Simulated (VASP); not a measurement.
Set up this calculation in VASP 6.6.1, as the native input.

| Property | Result |
| --- | --- |
| Task | single point |
| Functional | PBE |
| Potentials or basis | VASP PAW PBE potentials, release 64 (Sr_sv, Er_3), 4f in core |
| Cutoff | 500 eV |
| k mesh | 6 × 6 × 6 |
| Occupations | gaussian, width 0.1 eV |
| Spin | no spin polarisation |
| Dipole correction | no |
| Further INCAR settings | ALGO = Normal; EDIFF = 1e-06; NBANDS = 32 |

The structure of Sr4Er lies in POSCAR:

```
Sr4Er
1.0
    4.4853055345      2.5895923577      4.0688248715
   -4.4853055345      2.5895923577      4.0688248715
    0.0000000000     -5.1791847155      4.0688248715
Sr Er
4 1
Direct
    0.5000000000      0.5000000000      0.0000000000
    0.0000000000      0.5000000000      0.5000000000
    0.5000000000      0.0000000000      0.5000000000
    0.0000000000      0.0000000000      0.0000000000
    0.5000000000      0.5000000000      0.5000000000
```

The cell was generated, and may not be a known phase.

The input as run:

INCAR

```
PREC     = Accurate       # precision mode
ENCUT    = 500            # plane-wave cutoff, eV
EDIFF    = 1E-6           # SCF threshold, eV
ISMEAR   = 0              # smearing method
SIGMA    = 0.1            # smearing width, eV
LREAL    = False          # projectors in reciprocal space
LASPH    = True           # aspherical terms in the spheres
NELM     = 200            # most SCF steps
ALGO     = Normal         # electronic algorithm
ISIF     = 2              # what is computed and relaxed
LWAVE    = False          # write WAVECAR
LCHARG   = False          # write CHGCAR
GGA      = PE             # functional
NBANDS   = 32             # bands
GGA_COMPAT= False        
LMAXMIX  = 6              # l up to which the mixer works
```

KPOINTS

```
regular mesh
0
Gamma
  6 6 6
```

Potentials or basis: VASP PAW PBE potentials, release 64 (Sr_sv, Er_3), 4f in core.

Run with:

```sh
$ cat potpaw_PBE.64/Sr_sv/POTCAR potpaw_PBE.64/Er_3/POTCAR > POTCAR
$ mpirun -np 1 vasp_std > vasp.out
```

Results of the run:

```
Pressure               : 0.0 GPa
Band gap on the k mesh : zero (an odd number of electrons rules out a gap without spin polarisation)
```

Caveat: spin-orbit coupling is left out, which moves the levels of the heavy elements; the 4f electrons are frozen in the core, so they carry no moment and show no levels.

Run time: 110 s on 1 thread of Intel(R) Xeon(R) 6975P-C (Granite Rapids), on a shared host, peak memory 0.46 GiB.
